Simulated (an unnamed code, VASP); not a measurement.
Hf5H in VASP and in the unnamed code

```
Hf H
1.0
     4.95641    0.00000    0.00000
    -2.47821    4.29238    0.00000
     0.00000    0.00000   21.13284
Hf H
5 1
Direct
  0.66667 0.33333 0.18928
  0.33333 0.66667 0.23715
  0.00000 0.00000 0.27634
  0.66667 0.33333 0.31643
  0.33333 0.66667 0.37065
  0.44444 0.11111 0.48895
```

Alike in both runs: task single point; functional PBE; dispersion D3(BJ); k mesh 6 × 6 × 1; occupations gaussian, width 0.1 eV; no spin polarisation.

|  | VASP | unnamed code |
| --- | --- | --- |
| version | VASP 6.6.1 | unnamed code |
| potentials or method | VASP PAW PBE potentials, release 64 (Hf_pv, H) | scalar-relativistic, plane waves, PAW |
| plane-wave cutoff (eV) | 520 | 420 |
| valence electrons in the cell | 51 | 131 |

The unnamed code gave:

| Quantity | Value |
| --- | --- |
| gap on the k mesh at the Fermi level (eV) | none |
| rms of the force components (eV/Å) | 0.589 |

**Question.** Which values does VASP return?

**Answer.** gap on the k mesh at the Fermi level (eV): none; rms of the force components (eV/Å): 0.573.

Atom by atom the forces differ by 0.034 eV/Å (rms over components). A gap of «none» marks a metal or a gap that the smearing closes. VASP's potentials hold 51 valence electrons a cell and the unnamed code's 131, so a difference there can come from the potentials and not from the codes. The unnamed code's warnings: xc potential rough in thin density.

Spin-orbit coupling is off throughout.

Run times:

|  | VASP | unnamed code |
| --- | --- | --- |
| wall time | not given | 82 s |
| run on | 1 core | 1 thread |
| processor | Intel Xeon 8259CL | AMD EPYC 7R43 (Zen 3) |
| launch command | `mpirun -np 1 vasp_std > vasp.out` | `dft run input.yaml --threads 1 --pin off --max-ram 3072MiB --backend cpu --events-out ev --progress --plain --runs-dir out` |

Each time is that of a single run on a shared host, so it is rough. A run may also have computed things that aren't shown. The unnamed code was a development build. These times show the scale of the cost.
